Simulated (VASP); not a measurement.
Set up this calculation in VASP 6.6.1, as the native input.

| Property | Result |
| --- | --- |
| Task | single point |
| Functional | PBEsol |
| Potentials or basis | VASP PAW PBE potentials, release 64 (Ge_d, P, Pb_d) |
| Cutoff | 520 eV |
| k mesh | 6 × 6 × 6 |
| Occupations | fermi-dirac, width 0.03 eV |
| Spin | no spin polarisation |
| Dipole correction | no |
| Further INCAR settings | ALGO = Normal; EDIFF = 1e-06; NBANDS = 34 |

The structure of Ge2P2Pb lies in POSCAR:

```
Ge2P2Pb
1.0
    1.8426932412      1.0638794403      8.5169358034
   -1.8426932412      1.0638794403      8.5169358034
    0.0000000000     -2.1277588761      8.5169358040
Ge P Pb
2 2 1
Direct
    0.4208830703      0.4208830703      0.4208830703
    0.5791169297      0.5791169297      0.5791169297
    0.7992592534      0.7992592534      0.7992592534
    0.2007407466      0.2007407466      0.2007407466
    0.0000000000      0.0000000000      0.0000000000
```

These files were run (other wordings do the same):

INCAR

```
SYSTEM = Ge2P2Pb
ALGO = Normal
EDIFF = 1E-6
ENCUT = 520
GGA = PS
ISIF = 2
ISMEAR = -1
LASPH = .TRUE.
LCHARG = .TRUE.
LELF = .TRUE.
LREAL = .FALSE.
LVHAR = .TRUE.
LWAVE = .FALSE.
NBANDS = 34
NELM = 60
PREC = Accurate
SIGMA = 0.03
```

KPOINTS

```
k-points
0
G
  6 6 6
  0 0 0
```

Potentials or basis: VASP PAW PBE potentials, release 64 (Ge_d, P, Pb_d).

Command:

```sh
$ cat potpaw_PBE.64/Ge_d/POTCAR potpaw_PBE.64/P/POTCAR potpaw_PBE.64/Pb_d/POTCAR > POTCAR
$ mpirun -np 1 vasp_std > vasp.out
```

Results of the run:

The pressure is 0.0 GPa and the largest force is 0.016 eV/Å. The band gap on the k mesh is zero (bands 26 and 27 overlap by 2.50 eV).

Caveat: the PAW data sets were made with another functional, which shifts forces and pressure a little; spin-orbit coupling is left out, which moves the levels of the heavy elements.

Wall time 6.2 min on 1 thread of Intel(R) Xeon(R) 6975P-C (Granite Rapids) (shared host), peak memory 0.72 GiB.
